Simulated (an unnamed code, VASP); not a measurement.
Sn2PW3 in VASP and in the unnamed code

```xyz
6
Lattice="2.5660 1.4815 6.4426 -2.5660 1.4815 6.4426 0.0000 -2.9629 6.4426" Properties=species:S:1:pos:R:3 pbc="T T T"
Sn    0.0000    0.0000   13.5563
Sn    0.0000    0.0000    5.7715
P     0.0000    0.0000    9.6639
W     0.0000   -1.4815    3.2213
W     1.2830    0.7407    3.2213
W    -1.2830    0.7407    3.2213
```

Alike in both runs: functional PBE; k mesh 3 × 3 × 3; occupations gaussian, width 0.1 eV; no spin polarisation.

The unnamed code relaxed the structure, and its values are those at the end. VASP's run is a single point on that final structure, the one shown.

|  | VASP | unnamed code |
| --- | --- | --- |
| version | VASP 6.6.1 | unnamed code |
| potentials or method | VASP PAW PBE potentials, release 64 (Sn_d, P, W_sv) | scalar-relativistic, plane waves, PAW |
| plane-wave cutoff (eV) | 520 | 420 |
| valence electrons in the cell | 75 | 75 |

```csv
,VASP,unnamed code,unnamed code less VASP
gap on the k mesh at the Fermi level (eV),none,none,-
pressure (GPa),0.5,0.3,-0.24
rms of the force components (eV/Å),0.008,0.010,+0.0017
```

A gap of «none» marks a metal or a gap that the smearing closes. The functional is the same, so the differences come from potentials, cutoffs and numerics.

The k mesh is coarse, so the values compare programs but aren't converged. Spin-orbit coupling is off throughout.

Time and hardware:

- unnamed code: 64 s of wall time on 1 thread of an Arm Neoverse V2, started by `dft run input.yaml --threads 1 --pin off --max-ram 2560MiB --backend cpu --events-out ev --progress --plain --runs-dir out`.

Each run was timed once on a host shared with other jobs, which can slow it. The unnamed code's time covers its whole relaxation, of 20 steps. The unnamed code was a development build.
